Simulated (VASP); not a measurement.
A run of VASP 6.6.1 is set up as follows.

INCAR

```
PREC = Accurate
ENCUT = 520
EDIFF = 1E-6
ISMEAR = -1
SIGMA = 0.1
LREAL = False
LASPH = True
NELM = 60
ALGO = Normal
ISIF = 2
LWAVE = False
LCHARG = True
GGA = PE
LELF = True
LVHAR = True
NBANDS = 34
```

Contents of KPOINTS:

```
regular mesh
0
Gamma
  8 8 5
```

POSCAR

```
LiAl2BrN6
1.0
    5.2189590000      0.0000000000      0.0000000000
   -2.6094790000      4.5197540000      0.0000000000
    0.0000000000      0.0000000000      7.3235780000
Li Al N Br
1 2 6 1
Direct
    0.0000000000      0.0000000000      0.0000000000
    0.3333000000      0.6667000000      0.0000000000
    0.6667000000      0.3333000000      0.0000000000
    0.0000000000      0.6361500000      0.1334000000
    0.3638500000      0.3638500000      0.1334000000
    0.6361500000      0.0000000000      0.1334000000
    0.3638500000      0.0000000000      0.8666000000
    0.6361500000      0.6361500000      0.8666000000
    0.0000000000      0.3638500000      0.8666000000
    0.0000000000      0.0000000000      0.5000000000
```

Potentials or basis: VASP PAW PBE potentials, release 64 (Li_sv, Al, N, Br).

The run is started by

```bash
$ cat potpaw_PBE.64/Li_sv/POTCAR potpaw_PBE.64/Al/POTCAR potpaw_PBE.64/N/POTCAR potpaw_PBE.64/Br/POTCAR > POTCAR
$ mpirun -np 1 vasp_std > vasp.out
```

**Question.** What does it give for the band gap on the k mesh?

**Answer.** Zero (bands 23 and 24 overlap by 0.50 eV).

**Question.** What does it give for the largest force?

**Answer.** 1.339 eV/Å.

Forces in eV/Å, atoms in the order of the input:
```
Li   0.000  0.000  0.000
Al   0.005 -0.003  0.000
Al  -0.005  0.003  0.000
N    0.098 -0.172 -1.320
N    0.100  0.174 -1.324
N   -0.198 -0.001 -1.320
N    0.198  0.001  1.320
N   -0.100 -0.174  1.324
N   -0.098  0.172  1.320
Br   0.000  0.000  0.000
```

Caveat: forces of over 1 eV/Å act on the atoms, so gaps and moduli don't describe the material at rest.

Timing: the PBE single point behind this (10 atoms in its input) took 20 min of wall time on one MPI rank of Intel Xeon 8481C. The host was shared, so the time is rough.
